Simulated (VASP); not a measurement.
# Be (P6_3/mmc) in VASP: single point with PBE

Aim: the single point of Be with PBE.

Program: VASP 6.6.1. These are calculated values, not measurements. Logs are shortened: lines on timing, memory, paths and dates and some standing lists are left out, and cuts for length are marked.

### 1 The cell of the first run

The structure is hexagonal, space group P6_3/mmc (No. 194). The conventional cell has a = 2.254 Å, b = 2.254 Å, c = 3.536 Å, α = 90.00°, β = 90.00°, γ = 120.00°. Be (site symmetry -6m2) has 12 Be at 2.20 to 2.25 Å within 2.9 Å.

### 2 Single point, PBE (7.78 Å³/atom)

Contents of POSCAR:

```
Be
1.0
    2.2544137814      0.0000000000      0.0000000000
   -1.1272068907      1.9523796054      0.0000000000
    0.0000000000      0.0000000000      3.5357589267
Be
2
Direct
    0.6666666667      0.3333333333      0.7500000000
    0.3333333333      0.6666666667      0.2500000000
```

Contents of INCAR.step1:

```
PREC = Accurate ; ENCUT = 520
EDIFF = 1E-6 ; ISMEAR = -1
SIGMA = 0.1 ; LREAL = False
LASPH = True ; NELM = 100
ALGO = Normal ; ISIF = 2
LWAVE = False ; LCHARG = True
GGA = PE ; NBANDS = 9
```

Contents of KPOINTS.step1:

```
Automatic mesh
0
Gamma
  13 13 8
```

Contents of INCAR.step2:

```
PREC = Accurate ; ENCUT = 520
EDIFF = 1E-6 ; ISMEAR = -5
SIGMA = 0.1 ; LREAL = False
LASPH = True ; NELM = 100
ALGO = Normal ; ISIF = 2
LWAVE = False ; LCHARG = False
GGA = PE ; LORBIT = 10
NEDOS = 1001 ; ICHARG = 11
```

Contents of KPOINTS.step2:

```
Automatic mesh
0
Gamma
  20 20 12
```

Potentials or basis: VASP PAW PBE potentials, release 64 (Be).

Run with:

```
> cat potpaw_PBE.64/Be/POTCAR > POTCAR
> cp INCAR.step1 INCAR
> cp KPOINTS.step1 KPOINTS
> mpirun -np 1 vasp_std > vasp.out
> cp INCAR.step2 INCAR
> cp KPOINTS.step2 KPOINTS
> mpirun -np 1 vasp_std > vasp.out
```

OUTCAR:

```text
PREC = Accurate
   ENCUT = 520
   EDIFF = 1E-6
   ISMEAR = -5
   LREAL = False
   LASPH = True
   NELM = 100
   ISIF = 2
   GGA = PE
   LORBIT = 10
   ICHARG = 11

 ion  position               nearest neighbor table
   1  0.667  0.333  0.750-   2 2.20   2 2.20   2 2.20   2 2.20   2 2.20   2 2.20
   2  0.333  0.667  0.250-   1 2.20   1 2.20   1 2.20   1 2.20   1 2.20   1 2.20

  LATTYP: Found a hexagonal cell.
 ALAT       =     2.2544137814
 C/A-ratio  =     1.5683717674

  Lattice vectors:

 A1 = (   2.2544137814,   0.0000000000,   0.0000000000)
 A2 = (  -1.1272068907,   1.9523796054,   0.0000000000)
 A3 = (   0.0000000000,   0.0000000000,   3.5357589267)

Analysis of symmetry for initial positions (statically):
=====================================================================
 Subroutine PRICEL returns:
 Original cell was already a primitive cell.

 Routine SETGRP: Setting up the symmetry group for a
 hexagonal supercell.

 Subroutine GETGRP returns: Found 24 space group operations
 (whereof 12 operations were pure point group operations)
 out of a pool of 24 trial point group operations.

The static configuration has the point symmetry D_3d.
 The point group associated with its full space group is D_6h.

Analysis of symmetry for dynamics (positions and initial velocities):
=====================================================================
 Subroutine PRICEL returns:
 Original cell was already a primitive cell.

 Routine SETGRP: Setting up the symmetry group for a
 hexagonal supercell.

 Subroutine GETGRP returns: Found 24 space group operations
 (whereof 12 operations were pure point group operations)
 out of a pool of 24 trial point group operations.

The dynamic configuration has the point symmetry D_3d.
 The point group associated with its full space group is D_6h.

 Subroutine INISYM returns: Found 24 space group operations
 (whereof 12 operations are pure point group operations),
 and found     1 'primitive' translations

----------------------------------------------------------------------------------------

                                     Primitive cell

  volume of cell :      15.5625

  direct lattice vectors                    reciprocal lattice vectors
     2.254413781  0.000000000  0.000000000     0.443574293  0.256097738  0.000000000
    -1.127206891  1.952379605  0.000000000     0.000000000  0.512195475  0.000000000
     0.000000000  0.000000000  3.535758927     0.000000000  0.000000000  0.282824712

  length of vectors
     2.254413781  2.254413781  3.535758927     0.512195475  0.512195475  0.282824712

  position of ions in fractional coordinates (direct lattice)
     0.666666667  0.333333333  0.750000000
     0.333333333  0.666666667  0.250000000

  ion indices of the primitive-cell ions
   primitive index   ion index
                 1           1
                 2           2

----------------------------------------------------------------------------------------

 KPOINTS: Automatic mesh

Automatic generation of k-mesh.
 Grid dimensions read from file:
 generate k-points for:   20   20   12

 Generating k-lattice:

  Cartesian coordinates                     Fractional coordinates (reciprocal lattice)
     0.022178715  0.012804887  0.000000000     0.050000000  0.000000000  0.000000000
     0.000000000  0.025609774  0.000000000     0.000000000  0.050000000  0.000000000
     0.000000000  0.000000000  0.023568726     0.000000000  0.000000000  0.083333333

  Length of vectors
     0.025609774  0.025609774  0.023568726

  Shift w.r.t. Gamma in fractional coordinates (k-lattice)
     0.000000000  0.000000000  0.000000000

 TETIRR: Found   4920 inequivalent tetrahedra from    28800

 Subroutine IBZKPT returns following result:
 ===========================================

 Found    308 irreducible k-points:

 Following reciprocal coordinates:
            Coordinates               Weight
  0.000000  0.000000  0.000000      1.000000
  0.050000  0.000000  0.000000      6.000000
  0.100000  0.000000  0.000000      6.000000
  0.150000 -0.000000  0.000000      6.000000
  0.200000  0.000000  0.000000      6.000000
  0.250000  0.000000  0.000000      6.000000
[... 16 lines left out ...]
  0.200000  0.100000  0.000000     12.000000
  0.250000  0.100000  0.000000     12.000000
 [... further k-points ...]
   k-points           NKPTS =    308   k-points in BZ     NKDIM =    308   number of bands    NBANDS=      6
   number of dos      NEDOS =   1001   number of ions     NIONS =      2
   total plane-waves  NPLWV =   9072
   dimension x,y,z NGX =    18 NGY =   18 NGZ =   28
   dimension x,y,z NGXF=    36 NGYF=   36 NGZF=   56
   ions per type =               2
   NGX,Y,Z   is equivalent  to a cutoff of  13.27, 13.27, 13.17 a.u.
   NGXF,Y,Z  is equivalent  to a cutoff of  26.55, 26.55, 26.33 a.u.
 SYSTEM =  unknown system
   PREC   = accura    normal or accurate (medium, high low for compatibility)
   ISTART =      0    job   : 0-new  1-cont  2-samecut
   ICHARG =     11    charge: 1-file 2-atom 10-const
   ISPIN  =      1    spin polarized calculation?
   LNONCOLLINEAR =      F non collinear calculations
   LSORBIT =      F    spin-orbit coupling
   LASPH  =      T    aspherical Exc in radial PAW
   ENCUT  =  520.0 eV  38.22 Ry    6.18 a.u.   4.19  4.19  6.57*2*pi/ulx,y,z
   NELM   =    100;   NELMIN=  2; NELMDL=  0     # of ELM steps
   EDIFF  = 0.1E-05   stopping-criterion for ELM
   LREAL  =      F    real-space projection
   EDIFFG = 0.1E-04   stopping-criterion for IOM
   NSW    =      0    number of steps for IOM
   IBRION =     -1    ionic relax: 0-MD 1-quasi-New 2-CG
   NFREE  =      0    steps in history (QN), initial steepest desc. (CG)
   ISIF   =      2    stress and relaxation
   ISYM   =      2    0-nonsym 1-usesym 2-fastsym
   POTIM  = 0.5000    time-step for ionic-motion
   TEBEG  =    0.0;   TEEND  =   0.0 temperature during run
   PSTRESS=    0.0 pullay stress
   NELECT =       4.0000    total number of electrons
   NUPDOWN=      -1.0000    fix difference up-down
   EMIN   =  10.00;   EMAX   =-10.00  energy-range for DOS
   EFERMI =   0.00;   METHOD = LEGACY
   ISMEAR =    -5;   SIGMA  =   0.10  broadening in eV -4-tet -1-fermi 0-gaus
   EFERMI_NEDOS =   21; number of points for ismear=-14 and -15
   IALGO  =     38    algorithm
   IMIX   =      4    mixing-type and parameters
     AMIX     =   0.40;   BMIX     =  1.00
     AMIX_MAG =   1.60;   BMIX_MAG =  1.00
  volume/ion in A,a.u.               =       7.78        52.51
  Fermi-wavevector in a.u.,A,eV,Ry     =   1.040882  1.966981 14.741020  1.083434
  Thomas-Fermi vector in A             =   2.175477
   LORBIT       =     10    0 simple, 1 ext, 2 COOP (PROOUT), +10 PAW based schemes
   GGA     = PE    functional components
   LHFCALC =     F    Hartree Fock is set to
   AEXX    =    0.0000 exact exchange contribution
   IVDW    =     0    specifies the selected vdW correction
   LEPSILON=     F    determine dielectric tensor
   LRPA    =     F    only Hartree local field effects (RPA)
 non-spin polarized calculation
 Fermi weights with tetrahedron method with Bloechl corrections
  energy-cutoff  :      520.00
  volume of cell :       15.56
 maximum number of plane-waves:       434
 NGX is ok and might be reduce to    18

 number of electron       4.0000000 magnetization

 Free energy of the ion-electron system (eV)
  ---------------------------------------------------
  ext. energy  EPLUGINS =         0.00000000
  ---------------------------------------------------
  free energy    TOTEN  =        -7.53114639 eV

  energy without entropy =       -7.53114639  energy(sigma->0) =       -7.53114639

 E-fermi :   7.1143     XC(G=0): -10.6578

 val. band max:        7.5466070557   @ k =   0.3000   0.1000   0.0000
 cond. band min:       6.8335100040   @ k =   0.3000   0.3000   0.0833
 fundamental gap:     -0.7130970517
 Fermi energy:         7.1143126277

 k-point     1 :       0.0000    0.0000    0.0000
  band No.  band energies     occupation
      1      -4.2827      2.00000
      2       2.6956      2.00000
      3       8.3914      0.00000
      4      23.2722      0.00000
      5      23.2722      0.00000
      6      26.1734      0.00000

 k-point     2 :       0.0500    0.0000    0.0000
  band No.  band energies     occupation
      1      -4.2106      2.00000
      2       2.7906      2.00000
      3       8.4115      0.00000
      4      22.6601      0.00000
      5      22.8006      0.00000
      6      26.1889      0.00000

 k-point     3 :       0.1000    0.0000    0.0000
  band No.  band energies     occupation
      1      -3.9941      2.00000
      2       3.0753      2.00000
      3       8.4678      0.00000
      4      21.1252      0.00000
      5      21.8138      0.00000
      6      26.1713      0.00000

 k-point     4 :       0.1500   -0.0000    0.0000
  band No.  band energies     occupation
      1      -3.6330      2.00000
      2       3.5490      2.00000
      3       8.5449      0.00000
      4      19.1686      0.00000
      5      20.7297      0.00000
      6      26.0115      0.00000

 k-point     5 :       0.2000    0.0000    0.0000
  band No.  band energies     occupation
      1      -3.1272      2.00000
      2       4.2103      2.00000
      3       8.6015      0.00000
      4      17.1564      0.00000
      5      19.7006      0.00000
      6      25.2969      0.00000

 k-point     6 :       0.2500    0.0000    0.0000
  band No.  band energies     occupation
      1      -2.4772      2.00000
      2       5.0567      2.00000
      3       8.5381      0.00000
      4      15.3620      0.00000
      5      18.7871      0.00000
      6      23.2407      0.00000

 k-point     7 :       0.3000   -0.0000    0.0000
  band No.  band energies     occupation
      1      -1.6850      2.00000
      2       6.0831      2.00507
      3       8.1617      0.00000
      4      14.0686      0.00000
      5      18.0182      0.00000
      6      20.9973      0.00000

 k-point     8 :       0.3500   -0.0000    0.0000
  band No.  band energies     occupation
      1      -0.7568      2.00000
      2       7.2796      1.89658
      3       7.3007      0.00000
      4      13.4924      0.00000
      5      17.4096      0.00000
      6      18.7425      0.00000
[... 91 lines left out ...]
 k-point    19 :       0.4000    0.0500    0.0000
  band No.  band energies     occupation
      1       0.9017      2.00000
      2       5.4640      2.00000
      3       9.3894      0.00000
      4      13.5622      0.00000
      5      15.6665      0.00000
      6      15.9017      0.00000

 k-point    20 :       0.4500    0.0500    0.0000
  band No.  band energies     occupation
      1       1.9242      2.00000
      2       4.2843      2.00000
      3      10.6514      0.00000
      4      13.9766      0.00000
      5      14.0751      0.00000
      6      15.3801      0.00000

 k-point    21 :       0.1000    0.1000    0.0000
  band No.  band energies     occupation
      1      -3.4160      2.00000
      2       3.8328      2.00000
      3       8.5933      0.00000
      4      18.6768      0.00000
      5      19.4421      0.00000
      6      26.0196      0.00000

 k-point    22 :       0.1500    0.1000    0.0000
  band No.  band energies     occupation
      1      -2.9094      2.00000
      2       4.4932      2.00000
      3       8.6603      0.00000
      4      16.8050      0.00000
      5      18.3666      0.00000
      6      24.9542      0.00000

 k-point    23 :       0.2000    0.1000    0.0000
  band No.  band energies     occupation
      1      -2.2578      2.00000
      2       5.3383      2.00000
      3       8.6387      0.00000
      4      14.9755      0.00000
      5      17.4429      0.00000
      6      23.1407      0.00000

 k-point    24 :       0.2500    0.1000    0.0000
  band No.  band energies     occupation
      1      -1.4629      2.00000
      2       6.3631      2.02864
      3       8.3427      0.00000
      4      13.5569      0.00000
      5      16.6164      0.00000
      6      21.0526      0.00000

 [... further k-points ...]

------------------------ aborting loop because EDIFF is reached ----------------------------------------

  FORCE on cell =-STRESS in cart. coord.  units (eV):
  Direction    XX          YY          ZZ          XY          YZ          ZX
  --------------------------------------------------------------------------------------
  -------------------------------------------------------------------------------------
  Total        0.1432701      0.1432701      0.3700495      0.0000000      0.0000000      0.0000000
  in kB       14.7497776     14.7497776     38.0969221      0.0000000      0.0000000      0.0000000
  external PRESSURE =      22.5321591 kB  Pullay stress =       0.0000000 kB

 VOLUME and BASIS-vectors are now :
 -----------------------------------------------------------------------------
  energy-cutoff  :      520.00
  volume of cell :       15.56
      direct lattice vectors                 reciprocal lattice vectors
     2.254413781  0.000000000  0.000000000     0.443574293  0.256097738  0.000000000
    -1.127206891  1.952379605  0.000000000     0.000000000  0.512195475  0.000000000
     0.000000000  0.000000000  3.535758927     0.000000000  0.000000000  0.282824712

 POSITION                                       TOTAL-FORCE (eV/Angst)
 -----------------------------------------------------------------------------------
      1.12721      0.65079      2.65182         0.000000     -0.000000      0.000000
     -0.00000      1.30159      0.88394        -0.000000      0.000000      0.000000
 -----------------------------------------------------------------------------------
    total drift:                                0.000000     -0.000000      0.000000

  FREE ENERGIE OF THE ION-ELECTRON SYSTEM (eV)
  ---------------------------------------------------
  free  energy   TOTEN  =        -7.5311463878 eV

  energy  without entropy=       -7.5311463878  energy(sigma->0) =       -7.53114639

 total charge

# of ion       s       p       d       tot
------------------------------------------
    1        0.410   0.782   0.000   1.192
    2        0.410   0.782   0.000   1.192
--------------------------------------------------
tot          0.820   1.564   0.000   2.383
```

Run time: 12 s. Hardware: 1 thread of Intel Xeon 6975P-C (Granite Rapids), shared host; peak memory 0.13 GiB.

Results:

```
Valence electrons inside the program's atomic spheres : Be 1.19
```

Levels at points of the mesh, in eV from the Fermi level:
```csv
k point,band 1,band 2,band 3,band 4,band 5,band 6
"(0.00, 0.00, 0.00)",-11.40,-4.42,1.28,16.16,16.16,19.06
"(0.50, 0.00, 0.00)",-5.04,-3.12,3.72,6.61,6.95,9.50
"(0.00, 0.00, 0.50)",-9.21,-9.21,11.01,11.01,17.85,17.85
"(0.50, 0.00, 0.50)",-3.64,-3.64,1.65,1.65,12.16,12.16
```
